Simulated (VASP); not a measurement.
# K (Im-3m) in VASP: a series of runs

The runs below take K through elastic constants, with BLYP, rpbe exchange, lyp correlation.

Program: VASP 6.6.1. These are calculated values, not measurements. Logs are shortened: lines on timing, memory, paths and dates and some standing lists are left out, and cuts for length are marked.

### 1 The cell of the first run

Symmetry: Im-3m, No. 229, cubic system. The conventional cell has a = 5.395 Å, b = 5.395 Å, c = 5.395 Å, α = 90.00°, β = 90.00°, γ = 90.00°.

### 2 Elastic constants, BLYP, collinear spin, zero start

Contents of INCAR:

```
SYSTEM = K
PREC = Accurate ; ENCUT = 500
EDIFF = 1E-8 ; ISMEAR = -1
SIGMA = 0.1 ; LREAL = .FALSE.
LASPH = .TRUE. ; NELM = 200
ALGO = Normal ; ISIF = 3
LWAVE = .FALSE. ; LCHARG = .FALSE.
ISPIN = 2 ; MAGMOM = 0
LORBIT = 11 ; NUPDOWN = 0.0
GGA = B5 ; ALDAX = 1.0
AGGAX = 1.0 ; AGGAC = 1.0
ALDAC = 0.0 ; IBRION = 6
NFREE = 2 ; POTIM = 0.015
NSW = 1 ; GGA_COMPAT = .FALSE.
```

Contents of KPOINTS:

```
regular mesh
0
G
  5 5 5
  0 0 0
```

Contents of POSCAR:

```
K
1.0
   -2.6975585150      2.6975585150      2.6975585150
    2.6975585150     -2.6975585150      2.6975585150
    2.6975585150      2.6975585150     -2.6975585150
K
1
Direct
    0.0000000000      0.0000000000      0.0000000000
```

Potentials or basis: VASP PAW PBE potentials, release 64 (K_sv).

Run with:

```sh
$ cat potpaw_PBE.64/K_sv/POTCAR > POTCAR
$ mpirun -np 1 vasp_std > vasp.out
```

OUTCAR:

```text
SYSTEM = K
   PREC = Accurate
   ENCUT = 500
   EDIFF = 1E-8
   ISMEAR = -1
   LREAL = .FALSE.
   LASPH = .TRUE.
   NELM = 200
   ISIF = 3
   ISPIN = 2
   LORBIT = 11
   NUPDOWN = 0.0
   GGA = B5
   IBRION = 6
   NFREE = 2
   POTIM = 0.015
   NSW = 1

 ion  position               nearest neighbor table
   1  0.000  0.000  0.000-

  LATTYP: Found a body centered cubic cell.
 ALAT       =     5.3951170300

  Lattice vectors:

 A1 = (  -2.6975585150,   2.6975585150,   2.6975585150)
 A2 = (   2.6975585150,  -2.6975585150,   2.6975585150)
 A3 = (   2.6975585150,   2.6975585150,  -2.6975585150)

Analysis of symmetry for initial positions (statically):
=====================================================================
 Subroutine PRICEL returns:
 Original cell was already a primitive cell.

 Routine SETGRP: Setting up the symmetry group for a
 body centered cubic supercell.

 Subroutine GETGRP returns: Found 48 space group operations
 (whereof 48 operations were pure point group operations)
 out of a pool of 48 trial point group operations.

The static configuration has the point symmetry O_h .

Analysis of symmetry for dynamics (positions and initial velocities):
=====================================================================
 Subroutine PRICEL returns:
 Original cell was already a primitive cell.

 Routine SETGRP: Setting up the symmetry group for a
 body centered cubic supercell.

 Subroutine GETGRP returns: Found 48 space group operations
 (whereof 48 operations were pure point group operations)
 out of a pool of 48 trial point group operations.

The dynamic configuration has the point symmetry O_h .

Analysis of structural, dynamic, and magnetic symmetry:
=====================================================================
 Subroutine PRICEL returns:
 Original cell was already a primitive cell.

 Routine SETGRP: Setting up the symmetry group for a
 body centered cubic supercell.

 Subroutine GETGRP returns: Found 48 space group operations
 (whereof 48 operations were pure point group operations)
 out of a pool of 48 trial point group operations.

The overall configuration has the point symmetry O_h .

 Subroutine INISYM returns: Found 48 space group operations
 (whereof 48 operations are pure point group operations),
 and found     1 'primitive' translations

----------------------------------------------------------------------------------------

                                     Primitive cell

  volume of cell :      78.5186

  direct lattice vectors                    reciprocal lattice vectors
    -2.697558515  2.697558515  2.697558515     0.000000000  0.185352791  0.185352791
     2.697558515 -2.697558515  2.697558515     0.185352791  0.000000000  0.185352791
     2.697558515  2.697558515 -2.697558515     0.185352791  0.185352791  0.000000000

  length of vectors
     4.672308404  4.672308404  4.672308404     0.262128431  0.262128431  0.262128431

  position of ions in fractional coordinates (direct lattice)
     0.000000000  0.000000000  0.000000000

  ion indices of the primitive-cell ions
   primitive index   ion index
                 1           1

----------------------------------------------------------------------------------------

 KPOINTS: regular mesh

Automatic generation of k-mesh.
 Grid dimensions read from file:
 generate k-points for:    5    5    5

 Generating k-lattice:

[... 86 lines left out ...]

 number of electron       8.9999999 magnetization       0.0000000

 number of electron       8.9999999 magnetization      -0.0000000

 Free energy of the ion-electron system (eV)
  ---------------------------------------------------
  ext. energy  EPLUGINS =         0.00000000
  ---------------------------------------------------
  free energy    TOTEN  =        -0.72139405 eV

  energy without entropy =       -0.69321217  energy(sigma->0) =       -0.70730311

------------------------ aborting loop because EDIFF is reached ----------------------------------------

  FORCE on cell =-STRESS in cart. coord.  units (eV):
  Direction    XX          YY          ZZ          XY          YZ          ZX
  --------------------------------------------------------------------------------------
  -------------------------------------------------------------------------------------
  Total       -0.0581047     -0.0581047     -0.0581047     -0.0000000      0.0000000     -0.0000000
  in kB       -1.1856295     -1.1856295     -1.1856295     -0.0000000      0.0000000     -0.0000000
  external PRESSURE =      -1.1856295 kB  Pullay stress =       0.0000000 kB
[... 90 lines left out ...]
  FREE ENERGIE OF THE ION-ELECTRON SYSTEM (eV)
  ---------------------------------------------------
  free  energy   TOTEN  =        -0.7221967686 eV

  energy  without entropy=       -0.6943228692  energy(sigma->0) =       -0.70825982

[... ionic steps 4 to 12 ...]

--------------------------------------- Ionic step       13  -------------------------------------------

 number of electron       8.9999999 magnetization      -0.0000000

 number of electron       8.9999999 magnetization       0.0000000
[... 71 lines left out ...]
 number of electron       8.9999999 magnetization       0.0000000

 number of electron       8.9999999 magnetization      -0.0000000

 Free energy of the ion-electron system (eV)
  ---------------------------------------------------
  ext. energy  EPLUGINS =         0.00000000
  ---------------------------------------------------
  free energy    TOTEN  =        -0.72139486 eV

  energy without entropy =       -0.69321299  energy(sigma->0) =       -0.70730393

 E-fermi :   0.1788     XC(G=0):  -5.1139

 val. band max:       -0.1588402878   @ k =   0.4000   0.0000   0.0000
 cond. band min:       0.2516584111   @ k =  -0.4000   0.4000   0.2000
 fundamental gap:      0.4104986990
 Fermi energy:         0.1788378100

 spin component 1

 k-point     1 :       0.0000    0.0000    0.0000
  band No.  band energies     occupation
      1     -32.1389      1.00000
      2     -15.6769      1.00000
      3     -15.6769      1.00000
      4     -15.6769      1.00000
      5      -1.9134      1.00000
      6       4.1391      0.00000
      7       4.1391      0.00000
      8       4.1391      0.00000
[... 89 lines left out ...]
 k-point    10 :      -0.4000    0.4000    0.4000
  band No.  band energies     occupation
      1     -32.1339      1.00000
      2     -15.7151      1.00000
      3     -15.7122      1.00000
      4     -15.7122      1.00000
      5       1.2600      0.00002
      6       2.0394      0.00000
      7       3.4258      0.00000
      8       3.4264      0.00000
 Fermi energy:         0.1788371861

 spin component 2

 k-point     1 :       0.0000    0.0000    0.0000
  band No.  band energies     occupation
      1     -32.1389      1.00000
      2     -15.6769      1.00000
      3     -15.6769      1.00000
      4     -15.6769      1.00000
      5      -1.9134      1.00000
      6       4.1391      0.00000
      7       4.1391      0.00000
      8       4.1391      0.00000
[... 125 lines left out ...]
  FREE ENERGIE OF THE ION-ELECTRON SYSTEM (eV)
  ---------------------------------------------------
  free  energy   TOTEN  =        -0.7213948586 eV

  energy  without entropy=       -0.6932129914  energy(sigma->0) =       -0.70730393

 INTERNAL STRAIN TENSORS FROM STRAINED CELLS
 ============================================

 INTERNAL STRAIN TENSOR FOR ION    1 for displacements in x,y,z  (eV/Angst):
          X           Y           Z          XY          YZ          ZX
  --------------------------------------------------------------------------------
  x    -0.00000     0.00000    -0.00000     0.00000     0.00000     0.00000
  y    -0.00000    -0.00000     0.00000     0.00000     0.00000     0.00000
  z    -0.00000     0.00000    -0.00000     0.00000     0.00000    -0.00000

 INTERNAL STRAIN TENSORS FROM DISPLACED ATOMS
 ============================================

 INTERNAL STRAIN TENSOR FOR ION    1 for displacements in x,y,z  (eV/Angst):
          X           Y           Z          XY          YZ          ZX
  --------------------------------------------------------------------------------
  x     0.00000     0.00000     0.00000     0.00000     0.00000     0.00000
  y     0.00000     0.00000     0.00000     0.00000     0.00000     0.00000
  z     0.00000     0.00000     0.00000     0.00000     0.00000     0.00000

 Eigenvectors and eigenvalues of the dynamical matrix
 ----------------------------------------------------

   1 f  =    0.000000 THz     0.000000 2PiTHz    0.000000 cm-1     0.000000 meV
             X         Y         Z           dx          dy          dz
      0.000000  0.000000  0.000000     1.000000    0.000000    0.000000

   2 f  =    0.000000 THz     0.000000 2PiTHz    0.000000 cm-1     0.000000 meV
             X         Y         Z           dx          dy          dz
      0.000000  0.000000  0.000000     0.000000    1.000000    0.000000

   3 f  =    0.000000 THz     0.000000 2PiTHz    0.000000 cm-1     0.000000 meV
             X         Y         Z           dx          dy          dz
      0.000000  0.000000  0.000000     0.000000    0.000000    1.000000

--------------------------------------------------------------------------------------------------------

 ELASTIC MODULI CONTR FROM IONIC RELAXATION (kBar)
 Direction    XX          YY          ZZ          XY          YZ          ZX
 --------------------------------------------------------------------------------
 XX           0.0000      0.0000      0.0000      0.0000      0.0000      0.0000
 YY           0.0000      0.0000      0.0000      0.0000      0.0000      0.0000
 ZZ           0.0000      0.0000      0.0000      0.0000      0.0000      0.0000
 XY           0.0000      0.0000      0.0000      0.0000      0.0000      0.0000
 YZ           0.0000      0.0000      0.0000      0.0000      0.0000      0.0000
 ZX           0.0000      0.0000      0.0000      0.0000      0.0000      0.0000
 --------------------------------------------------------------------------------

 TOTAL ELASTIC MODULI (kBar)
 Direction    XX          YY          ZZ          XY          YZ          ZX
 --------------------------------------------------------------------------------
 XX           7.4760     37.8125     37.8125     -0.0000      0.0000     -0.0000
 YY          37.8125      7.4760     37.8125     -0.0000      0.0000     -0.0000
 ZZ          37.8125     37.8125      7.4760      0.0000      0.0000     -0.0000
 XY          -0.0000     -0.0000      0.0000     27.0853      0.0000     -0.0000
 YZ           0.0000      0.0000      0.0000      0.0000     27.0853      0.0000
 ZX          -0.0000     -0.0000     -0.0000     -0.0000      0.0000     27.0853
 --------------------------------------------------------------------------------

 total charge

# of ion       s       p       d       tot
------------------------------------------
    1        1.981   5.508   0.005   7.494

 magnetization (x)

# of ion       s       p       d       tot
------------------------------------------
    1       -0.000   0.000   0.000   0.000
```

Run time: 5.5 min. Hardware: 1 thread of Intel Xeon 6975P-C (Granite Rapids), shared host; peak memory 0.27 GiB.

What came out:

* Net moment: 0.00 μB per cell
* Valence electrons inside the program's atomic spheres: K 7.49
* Elastic constants C11, C12, C44: 1, 4, 3 GPa
* Voigt bulk modulus: 3 GPa

Elastic tensor in Voigt notation (GPa, in the Cartesian axes of the cell as first typed):
```
1 4 4 0 0 0
4 1 4 0 0 0
4 4 1 0 0 0
0 0 0 3 0 0
0 0 0 0 3 0
0 0 0 0 0 3
```

Clamped-ion elastic tensor (GPa):
```
1 4 4 0 0 0
4 1 4 0 0 0
4 4 1 0 0 0
0 0 0 3 0 0
0 0 0 0 3 0
0 0 0 0 0 3
```

On the elastic constants: the cell is under a tension of 0.12 GPa (a pressure of −0.12 GPa), the mean of the first three numbers on the first "in kB" line of OUTCAR. VASP's IBRION = 6 tables leave the pressure out of the nine constants of the upper-left block (C11, C12, …, C33). This is a convention, and it matters only for a stressed cell: the moduli and the test of stability need the slopes of stress against strain, which include it. So 0.12 GPa was taken from those nine, and the others, such as C44, are unchanged. The table in the OUTCAR excerpt is as VASP printed it.

Caveat: the elastic tensor has a negative eigenvalue, so either the cell is unstable as it stands or the mesh is too thin; the PAW data sets were made with another functional, which shifts forces and pressure a little; the total moment is fixed, so each spin has its own Fermi level.

### 3 Elastic constants, rpbe exchange, lyp correlation, collinear spin

Contents of INCAR:

```
SYSTEM = K
PREC = Accurate ; ENCUT = 500
EDIFF = 1E-8 ; ISMEAR = 0
SIGMA = 0.05 ; LREAL = .FALSE.
LASPH = .TRUE. ; NELM = 200
ALGO = Normal ; ISIF = 3
LWAVE = .FALSE. ; LCHARG = .FALSE.
ISPIN = 2 ; MAGMOM = 0.5
LORBIT = 11 ; GGA = LIBXC
LIBXC1 = GGA_X_RPBE ; LIBXC2 = GGA_C_LYP
IBRION = 6 ; NFREE = 2
POTIM = 0.015 ; NSW = 1
GGA_COMPAT = .FALSE.
```

Contents of KPOINTS:

```
Automatic mesh
0
G
  5 5 5
  0 0 0
```

Contents of POSCAR:

```
K
1.0
   -2.6975585167      2.6975585167      2.6975585167
    2.6975585167     -2.6975585167      2.6975585167
    2.6975585167      2.6975585167     -2.6975585167
K
1
Direct
    0.0000000000      0.0000000000      0.0000000000
```

Potentials or basis: VASP PAW PBE potentials, release 64 (K_sv).

Run with:

```sh
$ cat potpaw_PBE.64/K_sv/POTCAR > POTCAR
$ mpirun -np 1 vasp_std > vasp.out
```

OUTCAR:

```text
SYSTEM = K
   PREC = Accurate
   ENCUT = 500
   EDIFF = 1E-8
   ISMEAR = 0
   LREAL = .FALSE.
   LASPH = .TRUE.
   NELM = 200
   ISIF = 3
   ISPIN = 2
   LORBIT = 11
   GGA = LIBXC
   IBRION = 6
   NFREE = 2
   POTIM = 0.015
   NSW = 1

 ion  position               nearest neighbor table
   1  0.000  0.000  0.000-

  LATTYP: Found a body centered cubic cell.
[... 666 lines left out ...]
      0.000000  0.000000  0.000000     0.000000    0.000000    1.000000

--------------------------------------------------------------------------------------------------------

 ELASTIC MODULI CONTR FROM IONIC RELAXATION (kBar)
 Direction    XX          YY          ZZ          XY          YZ          ZX
 --------------------------------------------------------------------------------
 XX           0.0000      0.0000      0.0000      0.0000      0.0000      0.0000
 YY           0.0000      0.0000      0.0000      0.0000      0.0000      0.0000
 ZZ           0.0000      0.0000      0.0000      0.0000      0.0000      0.0000
 XY           0.0000      0.0000      0.0000      0.0000      0.0000      0.0000
 YZ           0.0000      0.0000      0.0000      0.0000      0.0000      0.0000
 ZX           0.0000      0.0000      0.0000      0.0000      0.0000      0.0000
 --------------------------------------------------------------------------------

 TOTAL ELASTIC MODULI (kBar)
 Direction    XX          YY          ZZ          XY          YZ          ZX
 --------------------------------------------------------------------------------
 XX         -55.0880     73.3662     73.3662      0.0000      0.0000     -0.0000
 YY          73.3662    -55.0880     73.3662     -0.0000      0.0000     -0.0000
 ZZ          73.3662     73.3662    -55.0880      0.0000      0.0000     -0.0000
 XY           0.0000     -0.0000      0.0000     18.2868      0.0000      0.0000
 YZ           0.0000      0.0000      0.0000      0.0000     18.2868      0.0000
 ZX          -0.0000     -0.0000     -0.0000      0.0000      0.0000     18.2868
 --------------------------------------------------------------------------------

 total charge

# of ion       s       p       d       tot
------------------------------------------
    1        1.981   5.533   0.005   7.519

 magnetization (x)

# of ion       s       p       d       tot
------------------------------------------
    1       -0.003  -0.004  -0.001  -0.008
```

stdout:

```text
POSCAR found type information on POSCAR K
 POSCAR found :  1 types and       1 ions
 scaLAPACK will be used
 -----------------------------------------------------------------------------
|                                                                             |
|                                                                             |
|     You enforced a specific xc type in the INCAR file but a different       |
|     I HOPE YOU KNOW WHAT YOU ARE DOING!                                     |
|                                                                             |
 -----------------------------------------------------------------------------

 LDA part: xc-table for (None,None), standard interpolation
 POSCAR, INCAR and KPOINTS ok, starting setup
 FFT: planning ... GRIDC
 FFT: planning ... GRID_SOFT
 FFT: planning ... GRID
 WAVECAR not read
 entering main loop
 Found     1 degrees of freedom:
 Adding 6 more for cell shape distortion
 Finite differences POTIM= 0.01500 DOF=   7
 bond charge predicted
 Finite differences progress:
 bond charge predicted
 Finite differences progress:
 bond charge predicted
 Finite differences progress:
 bond charge predicted
 Finite differences progress:
 bond charge predicted
 Finite differences progress:
 bond charge predicted
 Finite differences progress:
 bond charge predicted
 Finite differences progress:
 bond charge predicted
 Finite differences progress:
 bond charge predicted
 Finite differences progress:
 bond charge predicted
 Finite differences progress:
 bond charge predicted
 Finite differences progress:
 bond charge predicted
 Finite differences progress:
 bond charge predicted
 Finite differences progress:
 bond charge predicted
 Finite differences progress:
```

Run time: 3.9 min. Hardware: 1 thread of Intel Xeon 6975P-C (Granite Rapids), shared host; peak memory 0.28 GiB.

What came out:

```
Net moment                                            : -0.12 μB per cell
Valence electrons inside the program's atomic spheres : K 7.52
Elastic constants C11, C12, C44                       : -5, 7, 2 GPa
Voigt bulk modulus                                    : 3 GPa
```

Elastic tensor in Voigt notation (GPa, in the Cartesian axes of the cell as first typed):
```
-5  7  7  0  0  0
 7 -5  7  0  0  0
 7  7 -5  0  0  0
 0  0  0  2  0  0
 0  0  0  0  2  0
 0  0  0  0  0  2
```

Clamped-ion elastic tensor (GPa):
```
-5  7  7  0  0  0
 7 -5  7  0  0  0
 7  7 -5  0  0  0
 0  0  0  2  0  0
 0  0  0  0  2  0
 0  0  0  0  0  2
```

On the elastic constants: here the cell is under a pressure of 0.03 GPa, so 0.03 GPa was added to the nine constants of the upper-left block (C11, C12, …, C33). That makes C11 −5 GPa in place of −6. The table in the OUTCAR excerpt is as VASP printed it.

Caveat: the elastic tensor has a negative eigenvalue, so either the cell is unstable as it stands or the mesh is too thin; the PAW data sets were made with another functional, which shifts forces and pressure a little.
